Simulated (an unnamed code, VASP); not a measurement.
## C: VASP beside the unnamed code

```xyz
2
Lattice="0.0000 1.7657 1.7657 1.7657 0.0000 1.7657 1.7657 1.7657 0.0000" Properties=species:S:1:pos:R:3 pbc="T T T"
C     0.0000    0.0000    0.0000
C     0.8829    0.8829    0.8829
```

Alike in both runs: functional LDA; k mesh 12 × 12 × 12; occupations gaussian, width 0.02 eV; no spin polarisation.

The unnamed code relaxed the structure, and its values are those at the end. VASP's run is a single point on that final structure, the one shown.

```csv
,VASP,unnamed code
version,VASP 6.6.1,unnamed code
potentials or method,"VASP PAW LDA potentials, release 64 (C), cutoff 600 eV","scalar-relativistic, plane waves, PAW"
valence electrons in the cell,8,8
```

|  | VASP | unnamed code | unnamed code less VASP |
| --- | --- | --- | --- |
| gap on the k mesh at the Fermi level (eV) | 4.20 | 4.20 | +0.004 |
| least direct gap on the mesh (eV) | 5.63 | 5.62 | -0.004 |
| pressure (GPa) | 0.9 | 0.0 | -0.95 |

LDA's correlation is that of Perdew and Zunger in VASP and of Perdew and Wang (1992) in the unnamed code.

Run times:

|  | VASP | unnamed code |
| --- | --- | --- |
| wall time | not given | 0.95 s |
| run on | 1 core | 2 threads |
| processor | Intel Xeon 8259CL | Intel Xeon Platinum 8559C (Emerald Rapids) |
| launch command | `mpirun -np 1 vasp_std > vasp.out` | `dft run input.yaml --threads 2 --pin off --max-ram 5120MiB --backend cpu --events-out ev --progress --plain --runs-dir out` |

Each run was timed once on a shared host, so it is rough. The unnamed code's time covers its whole relaxation, of 4 steps. The unnamed code was a development build. These times show the scale of the cost.
